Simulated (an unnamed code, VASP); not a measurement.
**Ir: VASP beside the unnamed code**

```
Ir
1.0
     0.00000    1.91560    1.91560
     1.91560    0.00000    1.91560
     1.91560    1.91560    0.00000
Ir
1
Direct
  0.00000 0.00000 0.00000
```

Alike in both runs: functional PBEsol; k mesh 9 × 9 × 9; occupations fermi-dirac, width 0.05 eV; no spin polarisation.

```csv
,VASP,unnamed code
version,VASP 6.6.1,unnamed code
potentials or method,"VASP PAW PBE potentials, release 64 (Ir), cutoff 520 eV","all-electron LAPW, scalar-relativistic"
task,single point,band structure
```

```tsv
	VASP	unnamed code	unnamed code less VASP
gap on the k mesh at the Fermi level (eV)	none	none	-
pressure (GPa)	0.2	-0.8	-1.03
```

VASP's potentials were made for PBE, not for PBEsol. A gap of «none» marks a metal or a gap that the smearing closes. The unnamed code ran all-electron here, and VASP with PAW potentials.

Spin-orbit coupling is off throughout. Noted on the unnamed code's run: the k mesh is thin for a metal, which can move the energy by tens of meV per atom.

Run times:

- unnamed code: 6.4 s of wall time on 1 thread of an Arm Neoverse V1, started by `dft run input.yaml --threads 1 --pin off --max-ram 3072MiB --backend cpu --events-out ev --progress --plain --runs-dir out`.

Each time is that of a single run on a host shared with other jobs, which can slow it. A time includes anything else that the run computed. The unnamed code was a development build. These times show the scale of the cost.
